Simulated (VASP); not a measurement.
# PtCl4 (I4_1/amd) in VASP: single point with r2SCAN

Aim: the single point of PtCl4 with r2SCAN.

Program: VASP 6.6.1. These are calculated values, not measurements. Logs are shortened: lines on timing, memory, paths and dates and some standing lists are left out, and cuts for length are marked.

**1. The cell of the first run**

Symmetry: I4_1/amd, No. 141, tetragonal system. The conventional cell has a = 8.198 Å, b = 8.198 Å, c = 7.321 Å, α = 90.00°, β = 90.00°, γ = 90.00°. Within 3.5 Å of Cl (site symmetry m) lie 2 Pt at 2.58 to 2.89 Å and 8 Cl at 3.14 to 3.49 Å. Within 3.4 Å of Pt (site symmetry -4m2) lie 8 Cl at 2.58 to 2.89 Å.

**2. Single point, r2SCAN**

Contents of POSCAR:

```
PtCl4
1.0
   -4.0988470000      4.0988470000      3.6604360000
    4.0988470000     -4.0988470000      3.6604360000
    4.0988470000      4.0988470000     -3.6604360000
Cl Pt
8 2
Direct
    0.3520000000      0.7950000000      0.5570000000
    0.7950000000      0.7380000000      0.4430000000
    0.7380000000      0.7950000000      0.9430000000
    0.7950000000      0.3520000000      0.0570000000
    0.6480000000      0.2050000000      0.4430000000
    0.2050000000      0.6480000000      0.9430000000
    0.2620000000      0.2050000000      0.0570000000
    0.2050000000      0.2620000000      0.5570000000
    0.1250000000      0.8750000000      0.2500000000
    0.8750000000      0.1250000000      0.7500000000
```

Contents of INCAR.step1:

```
SYSTEM = PtCl4
  PREC = Accurate
  ENCUT = 520
  ISMEAR = 1
  SIGMA = 0.0626
  LREAL = .False.
  LASPH = .True.
  NELM = 100
  NBANDS = 49
  GGA = PE
  ALGO = Normal
  EDIFF = 1E-4
  LWAVE = .True.
  LCHARG = .False.
```

Contents of INCAR.step2:

```
SYSTEM = PtCl4
  PREC = Accurate
  ENCUT = 520
  EDIFF = 1E-6
  ISMEAR = 1
  SIGMA = 0.0626
  LREAL = .False.
  LASPH = .True.
  NELM = 100
  ALGO = Normal
  ISIF = 2
  LWAVE = .False.
  LCHARG = .False.
  METAGGA = R2SCAN
  LMIXTAU = .True.
  NBANDS = 49
  ISTART = 1
```

Contents of KPOINTS:

```
Automatic mesh
0
Gamma
  5 5 5
  0 0 0
```

Potentials or basis: VASP PAW PBE potentials, release 64 (Cl, Pt).

On the command line:

```sh
$ cat potpaw_PBE.64/Cl/POTCAR potpaw_PBE.64/Pt/POTCAR > POTCAR
$ cp INCAR.step1 INCAR
$ mpirun -np 1 vasp_std > vasp.out
$ cp INCAR.step2 INCAR
$ mpirun -np 1 vasp_std > vasp.out
```

OUTCAR:

```text
SYSTEM = PtCl4
   PREC = Accurate
   ENCUT = 520
   EDIFF = 1E-6
   ISMEAR = 1
   LREAL = .False.
   LASPH = .True.
   NELM = 100
   ISIF = 2
   METAGGA = R2SCAN
   ISTART = 1

 ion  position               nearest neighbor table
   1  0.352  0.795  0.557-   9 2.58  10 2.89
   2  0.795  0.738  0.443-  10 2.58   9 2.89
   3  0.738  0.795  0.943-   9 2.58  10 2.89
   4  0.795  0.352  0.057-  10 2.58   9 2.89
   5  0.648  0.205  0.443-  10 2.58   9 2.89
   6  0.205  0.648  0.943-   9 2.58  10 2.89
   7  0.262  0.205  0.057-  10 2.58   9 2.89
   8  0.205  0.262  0.557-   9 2.58  10 2.89
   9  0.125  0.875  0.250-   1 2.58   6 2.58   3 2.58   8 2.58   7 2.89   2 2.89   5 2.89   4 2.89

  10  0.875  0.125  0.750-   4 2.58   5 2.58   2 2.58   7 2.58   3 2.89   8 2.89   6 2.89   1 2.89

  LATTYP: Found a body centered tetragonal cell.
 ALAT       =     8.1976940000
 C/A-ratio  =     0.8930404087

  Lattice vectors:

 A1 = (  -4.0988470000,   4.0988470000,   3.6604360000)
 A2 = (   4.0988470000,  -4.0988470000,   3.6604360000)
 A3 = (   4.0988470000,   4.0988470000,  -3.6604360000)

Analysis of symmetry for initial positions (statically):
=====================================================================
 Subroutine PRICEL returns:
 Original cell was already a primitive cell.

 Routine SETGRP: Setting up the symmetry group for a
 body centered tetragonal supercell.

 Subroutine GETGRP returns: Found 16 space group operations
 (whereof  4 operations were pure point group operations)
 out of a pool of 16 trial point group operations.

The static configuration has the point symmetry C_2h.
 The point group associated with its full space group is D_4h.

Analysis of symmetry for dynamics (positions and initial velocities):
=====================================================================
 Subroutine PRICEL returns:
 Original cell was already a primitive cell.

 Routine SETGRP: Setting up the symmetry group for a
 body centered tetragonal supercell.

 Subroutine GETGRP returns: Found 16 space group operations
 (whereof  4 operations were pure point group operations)
 out of a pool of 16 trial point group operations.

The dynamic configuration has the point symmetry C_2h.
 The point group associated with its full space group is D_4h.

 Subroutine INISYM returns: Found 16 space group operations
 (whereof  4 operations are pure point group operations),
 and found     1 'primitive' translations

----------------------------------------------------------------------------------------

                                     Primitive cell

  volume of cell :     245.9893

  direct lattice vectors                    reciprocal lattice vectors
    -4.098847000  4.098847000  3.660436000     0.000000000  0.121985524  0.136595750
     4.098847000 -4.098847000  3.660436000     0.121985524  0.000000000  0.136595750
     4.098847000  4.098847000 -3.660436000     0.121985524  0.121985524  0.000000000

  length of vectors
     6.855646225  6.855646225  6.855646225     0.183136198  0.183136198  0.172513583

  position of ions in fractional coordinates (direct lattice)
     0.352000000  0.795000000  0.557000000
     0.795000000  0.738000000  0.443000000
     0.738000000  0.795000000  0.943000000
     0.795000000  0.352000000  0.057000000
     0.648000000  0.205000000  0.443000000
     0.205000000  0.648000000  0.943000000
     0.262000000  0.205000000  0.057000000
     0.205000000  0.262000000  0.557000000
     0.125000000  0.875000000  0.250000000
     0.875000000  0.125000000  0.750000000

  ion indices of the primitive-cell ions
   primitive index   ion index
                 1           1
                 2           2
                 3           3
                 4           4
                 5           5
                 6           6
                 7           7
                 8           8
                 9           9
                10          10

----------------------------------------------------------------------------------------

 KPOINTS: Automatic mesh

Automatic generation of k-mesh.
 Grid dimensions read from file:
 generate k-points for:    5    5    5

 Generating k-lattice:

  Cartesian coordinates                     Fractional coordinates (reciprocal lattice)
     0.000000000  0.024397105  0.027319150     0.200000000 -0.000000000  0.000000000
     0.024397105  0.000000000  0.027319150    -0.000000000  0.200000000  0.000000000
     0.024397105  0.024397105  0.000000000     0.000000000  0.000000000  0.200000000

  Length of vectors
     0.036627240  0.036627240  0.034502717

  Shift w.r.t. Gamma in fractional coordinates (k-lattice)
     0.000000000  0.000000000  0.000000000

 Subroutine IBZKPT returns following result:
 ===========================================

 Found     18 irreducible k-points:

 Following reciprocal coordinates:
            Coordinates               Weight
  0.000000  0.000000  0.000000      1.000000
  0.200000  0.000000  0.000000      8.000000
  0.400000  0.000000  0.000000      8.000000
  0.200000  0.200000  0.000000      8.000000
  0.400000  0.200000  0.000000     16.000000
 -0.400000  0.200000 -0.000000     16.000000
[... 10 lines left out ...]
 -0.400000  0.400000  0.400000      4.000000
 -0.400000 -0.400000  0.400000      2.000000
   k-points           NKPTS =     18   k-points in BZ     NKDIM =     18   number of bands    NBANDS=     49
   number of dos      NEDOS =    301   number of ions     NIONS =     10
   total plane-waves  NPLWV = 157464
   dimension x,y,z NGX =    54 NGY =   54 NGZ =   54
   dimension x,y,z NGXF=   108 NGYF=  108 NGZF=  108
   ions per type =               8   2
   NGX,Y,Z   is equivalent  to a cutoff of  13.09, 13.09, 13.09 a.u.
   NGXF,Y,Z  is equivalent  to a cutoff of  26.19, 26.19, 26.19 a.u.
 SYSTEM =  PtCl4
   PREC   = accura    normal or accurate (medium, high low for compatibility)
   ISTART =      1    job   : 0-new  1-cont  2-samecut
   ICHARG =      0    charge: 1-file 2-atom 10-const
   ISPIN  =      1    spin polarized calculation?
   LNONCOLLINEAR =      F non collinear calculations
   LSORBIT =      F    spin-orbit coupling
   LASPH  =      T    aspherical Exc in radial PAW
   ENCUT  =  520.0 eV  38.22 Ry    6.18 a.u.  12.75 12.75 12.75*2*pi/ulx,y,z
   NELM   =    100;   NELMIN=  2; NELMDL=  0     # of ELM steps
   EDIFF  = 0.1E-05   stopping-criterion for ELM
   LREAL  =      F    real-space projection
   EDIFFG = 0.1E-04   stopping-criterion for IOM
   NSW    =      0    number of steps for IOM
   IBRION =     -1    ionic relax: 0-MD 1-quasi-New 2-CG
   NFREE  =      0    steps in history (QN), initial steepest desc. (CG)
   ISIF   =      2    stress and relaxation
   ISYM   =      2    0-nonsym 1-usesym 2-fastsym
   POTIM  = 0.5000    time-step for ionic-motion
   TEBEG  =    0.0;   TEEND  =   0.0 temperature during run
   PSTRESS=    0.0 pullay stress
   NELECT =      76.0000    total number of electrons
   NUPDOWN=      -1.0000    fix difference up-down
   EMIN   =  10.00;   EMAX   =-10.00  energy-range for DOS
   EFERMI =   0.00;   METHOD = LEGACY
   ISMEAR =     1;   SIGMA  =   0.06  broadening in eV -4-tet -1-fermi 0-gaus
   EFERMI_NEDOS =   21; number of points for ismear=-14 and -15
   IALGO  =     38    algorithm
   IMIX   =      4    mixing-type and parameters
     AMIX     =   0.40;   BMIX     =  1.00
     AMIX_MAG =   1.60;   BMIX_MAG =  1.00
  volume/ion in A,a.u.               =      24.60       166.00
  Fermi-wavevector in a.u.,A,eV,Ry     =   1.106727  2.091411 16.665032  1.224845
  Thomas-Fermi vector in A             =   2.243232
   LORBIT       =      0    0 simple, 1 ext, 2 COOP (PROOUT), +10 PAW based schemes
   METAGGA = R2SCAN    functional components
   LHFCALC =     F    Hartree Fock is set to
   AEXX    =    0.0000 exact exchange contribution
   IVDW    =     0    specifies the selected vdW correction
   LEPSILON=     F    determine dielectric tensor
   LRPA    =     F    only Hartree local field effects (RPA)
 non-spin polarized calculation
 Methfessel and Paxton  Order N= 1 SIGMA  =   0.06
  energy-cutoff  :      520.00
  volume of cell :      245.99
 maximum number of plane-waves:      6665
 NGX is ok and might be reduce to    54

 number of electron      76.0000008 magnetization

 Free energy of the ion-electron system (eV)
  ---------------------------------------------------
  ext. energy  EPLUGINS =         0.00000000
  ---------------------------------------------------
  free energy    TOTEN  =      -150.36262277 eV

  energy without entropy =     -150.36236793  energy(sigma->0) =     -150.36253782

 E-fermi :   0.9482     XC(G=0):  -9.4826

 val. band max:        0.9235581269   @ k =  -0.4000  -0.4000   0.4000
 cond. band min:       0.9561948660   @ k =  -0.2000   0.2000   0.0000
 fundamental gap:      0.0326367391
 Fermi energy:         0.9482483859

 k-point     1 :       0.0000    0.0000    0.0000
  band No.  band energies     occupation
      1     -14.4731      2.00000
      2     -13.5770      2.00000
      3     -13.5739      2.00000
      4     -13.5739      2.00000
      5     -13.5337      2.00000
      6     -13.4954      2.00000
[... 41 lines left out ...]
     48       9.8118      0.00000
     49      10.1970      0.00000

 k-point     2 :       0.2000    0.0000    0.0000
  band No.  band energies     occupation
      1     -14.3930      2.00000
      2     -13.6754      2.00000
      3     -13.6453      2.00000
      4     -13.5783      2.00000
      5     -13.5665      2.00000
      6     -13.3811      2.00000
[... 41 lines left out ...]
     48       9.8882      0.00000
     49      10.4115      0.00000

 k-point     3 :       0.4000    0.0000    0.0000
  band No.  band energies     occupation
      1     -14.1807      2.00000
      2     -13.8806      2.00000
      3     -13.7463      2.00000
      4     -13.5853      2.00000
      5     -13.5772      2.00000
      6     -13.3551      2.00000
[... 41 lines left out ...]
     48      10.4629      0.00000
     49      10.6705      0.00000

 k-point     4 :       0.2000    0.2000    0.0000
  band No.  band energies     occupation
      1     -14.2345      2.00000
      2     -13.8088      2.00000
      3     -13.7403      2.00000
      4     -13.6515      2.00000
      5     -13.5281      2.00000
      6     -13.3488      2.00000
[... 665 lines left out ...]
     48      10.0813      0.00000
     49      11.0625      0.00000

 k-point    17 :      -0.4000    0.4000    0.4000
  band No.  band energies     occupation
      1     -14.0557      2.00000
      2     -13.9539      2.00000
      3     -13.6230      2.00000
      4     -13.6117      2.00000
      5     -13.5926      2.00000
      6     -13.5499      2.00000
[... 41 lines left out ...]
     48      10.8952      0.00000
     49      10.9104      0.00000

 k-point    18 :      -0.4000   -0.4000    0.4000
  band No.  band energies     occupation
      1     -13.9756      2.00000
      2     -13.9694      2.00000
      3     -13.7907      2.00000
      4     -13.6193      2.00000
      5     -13.6193      2.00000
      6     -13.4206      2.00000
[... 41 lines left out ...]
     48      10.5905      0.00000
     49      10.6283      0.00000

------------------------ aborting loop because EDIFF is reached ----------------------------------------

  FORCE on cell =-STRESS in cart. coord.  units (eV):
  Direction    XX          YY          ZZ          XY          YZ          ZX
  --------------------------------------------------------------------------------------
  -------------------------------------------------------------------------------------
  Total      -18.5837497    -18.5837497     -2.9219962     -0.0000000      0.0000000      0.0000000
  in kB     -121.0396628   -121.0396628    -19.0315433     -0.0000000      0.0000000      0.0000000
  external PRESSURE =     -87.0369563 kB  Pullay stress =       0.0000000 kB

 VOLUME and BASIS-vectors are now :
 -----------------------------------------------------------------------------
  energy-cutoff  :      520.00
  volume of cell :      245.99
      direct lattice vectors                 reciprocal lattice vectors
    -4.098847000  4.098847000  3.660436000     0.000000000  0.121985524  0.136595750
     4.098847000 -4.098847000  3.660436000     0.121985524  0.000000000  0.136595750
     4.098847000  4.098847000 -3.660436000     0.121985524  0.121985524  0.000000000

 POSITION                                       TOTAL-FORCE (eV/Angst)
 -----------------------------------------------------------------------------------
      4.09885      0.46727      2.15966         0.000000     -1.301764      0.622453
      1.58215      2.04942      3.98988         1.301764     -0.000000      0.622453
      4.09885      3.63158      2.15966        -0.000000      1.301764      0.622453
     -1.58215      2.04942      3.98988        -1.301764      0.000000      0.622453
     -0.00000      3.63158      1.50078         0.000000      1.301764     -0.622453
      5.68100      2.04942     -0.32944         1.301764      0.000000     -0.622453
     -0.00000      0.46727      1.50078         0.000000     -1.301764     -0.622453
      2.51669      2.04942     -0.32944        -1.301764      0.000000     -0.622453
      4.09885     -2.04942      2.74533         0.000000      0.000000     -0.000000
      0.00000      6.14827      0.91511         0.000000      0.000000     -0.000000
 -----------------------------------------------------------------------------------
    total drift:                               -0.000000     -0.000000      0.000000

  FREE ENERGIE OF THE ION-ELECTRON SYSTEM (eV)
  ---------------------------------------------------
  free  energy   TOTEN  =      -150.3626227667 eV

  energy  without entropy=     -150.3623679306  energy(sigma->0) =     -150.36253782
```

Run time: 26 min. Hardware: 1 thread of Intel Xeon Platinum 8375C at 2.90GHz (Ice Lake), shared host; peak memory 0.51 GiB.

Results:

* Free energy: -150.3626 eV
* Pressure: -8.7 GPa
* Largest force: 1.443 eV/Å
* Band gap on the k mesh: zero (bands 38 and 39 overlap by 0.07 eV)

Forces on the atoms (eV/Å):
```
Cl   0.000 -1.302  0.622
Cl   1.302  0.000  0.622
Cl   0.000  1.302  0.622
Cl  -1.302  0.000  0.622
Cl   0.000  1.302 -0.622
Cl   1.302  0.000 -0.622
Cl   0.000 -1.302 -0.622
Cl  -1.302  0.000 -0.622
Pt   0.000  0.000  0.000
Pt   0.000  0.000  0.000
```

Stress tensor (GPa, compression positive):
```
-12.10   0.00   0.00
  0.00 -12.10   0.00
  0.00   0.00  -1.90
```

Levels at points of the mesh, in eV from the Fermi level:
| k point | band 34 | band 35 | band 36 | band 37 | band 38 | band 39 | band 40 | band 41 | band 42 | band 43 |
| --- | --- | --- | --- | --- | --- | --- | --- | --- | --- | --- |
| (0.00, 0.00, 0.00) | -0.58 | -0.58 | -0.56 | -0.53 | -0.30 | 0.23 | 0.23 | 0.57 | 0.62 | 3.55 |

Caveat: the stress differs along the axes, from -12 to -2 GPa; the PAW data sets were made with another functional, which shifts forces and pressure a little; spin-orbit coupling is left out, which moves the levels of the heavy elements.

The gap in the log of VASP goes by the Fermi energy; the results here count the filled bands.